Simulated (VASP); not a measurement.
Crystal: MoH3.

```
H Mo
1.0
     4.13225    0.00000    0.00000
     0.00000    4.13225    0.00000
     0.00000    0.00000    4.13225
H Mo
6 2
Direct
  0.00000 0.50000 0.75000
  0.00000 0.50000 0.25000
  0.25000 0.00000 0.50000
  0.75000 0.00000 0.50000
  0.50000 0.25000 0.00000
  0.50000 0.75000 0.00000
  0.50000 0.50000 0.50000
  0.00000 0.00000 0.00000
```

| Item | Value |
| --- | --- |
| Program | VASP 6.6.1 |
| Task | relaxation of cell and atoms |
| Functional | PBE |
| Potentials or basis | VASP PAW PBE potentials, release 64 (H, Mo_sv) |
| Cutoff | 500 eV |
| k mesh | 3 × 3 × 3 |
| Occupations | gaussian, width 0.15 eV |
| Spin | no spin polarisation |

At the start: pressure -35.2 GPa; volume 8.82 Å³/atom.

Q: How do energy, volume and symmetry change on relaxing?

A: Over 4 steps the energy falls by 455.0 meV/atom and the volume is 5.88 Å³/atom (-33.4 %); space group Pm-3n (No. 223, to 0.1 Å) before and after.

The path:
| step | energy change (eV) | largest force (eV/Å) | pressure (GPa) | volume (Å³) |
| --- | --- | --- | --- | --- |
| 1 | 0.0000 | 0.0000 | -35.21 | 70.56 |
| 2 | -3.3115 | 0.0000 | -17.56 | 52.56 |
| 3 | -3.6344 | 0.0000 | -2.69 | 47.76 |
| 4 | -3.6399 | 0.0000 | 0.39 | 47.01 |

Final structure:
```cif
data_structure
_symmetry_space_group_name_H-M 'P 1'
_symmetry_Int_Tables_number 1
_cell_length_a 3.6090
_cell_length_b 3.6090
_cell_length_c 3.6090
_cell_angle_alpha 90.000
_cell_angle_beta 90.000
_cell_angle_gamma 90.000
_cell_volume 47.01
loop_
_atom_site_label
_atom_site_type_symbol
_atom_site_fract_x
_atom_site_fract_y
_atom_site_fract_z
_atom_site_occupancy
H1 H 0.00000 0.50000 0.75000 1
H2 H 0.00000 0.50000 0.25000 1
H3 H 0.25000 0.00000 0.50000 1
H4 H 0.75000 0.00000 0.50000 1
H5 H 0.50000 0.25000 0.00000 1
H6 H 0.50000 0.75000 0.00000 1
Mo1 Mo 0.50000 0.50000 0.50000 1
Mo2 Mo 0.00000 0.00000 0.00000 1
```

Caveat: the k points lie up to 0.58 Å⁻¹ apart in the final cell, too coarse for converged energies and pressures of a metal; the volume moved by over 15 % at a fixed basis, so the end points are rough.

The PBE cell relaxation behind this (8 atoms in its input) took 70 s of wall time on one MPI rank of Intel Xeon 8481C. Command: `mpirun -np 1 vasp_std > vasp.out`. The host was shared with other jobs, which can slow a run.
